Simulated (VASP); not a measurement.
**ZnS: vibrations by perturbation theory with PBE**

ZnS:

```
Zn S
1.0
     0.00000    2.72180    2.72180
     2.72180    0.00000    2.72180
     2.72180    2.72180    0.00000
Zn S
1 1
Cartesian
  1.3609 1.3609 1.3609
  0.0000 0.0000 0.0000
```

```yaml
Program: VASP 6.6.1
Task: vibrations by perturbation theory
Functional: PBE
Potentials_or_basis: VASP PAW PBE potentials, release 64 (Zn, S)
Cutoff: 500 eV
k_mesh: 10 × 10 × 10
Occupations: gaussian, width 0.01 eV
Spin: no spin polarisation
Dipole_correction: no
Further_INCAR_settings: ALGO = Normal; EDIFF = 1e-08; IBRION = 8; NSW = 1
```

| Item | Value |
| --- | --- |
| Electronic dielectric tensor (diagonal) | 5.95 |
| Born charges (mean of the diagonal) | Zn +2.04; S -2.04 e |
| Highest phonon frequency at Γ, LO-TO splitting left out | 260 cm⁻¹ |

Phonon frequencies in cm⁻¹ (negative: imaginary):
```tsv
q point	frequencies
(0.000, 0.000, 0.000)	-1 -1 -1 260 260 260
```

Electronic dielectric tensor:
```
5.95 0.00 0.00
0.00 5.95 0.00
0.00 0.00 5.95
```

Born effective charge tensors (e):
atom 1, Zn
```
2.04 0.00 0.00
0.00 2.04 0.00
0.00 0.00 2.04
```
atom 2, S
```
-2.04  0.00  0.00
 0.00 -2.04  0.00
 0.00  0.00 -2.04
```

Run time: 19 min on 1 thread of Intel Xeon 8259CL, with other jobs on the host, peak memory 0.35 GiB.
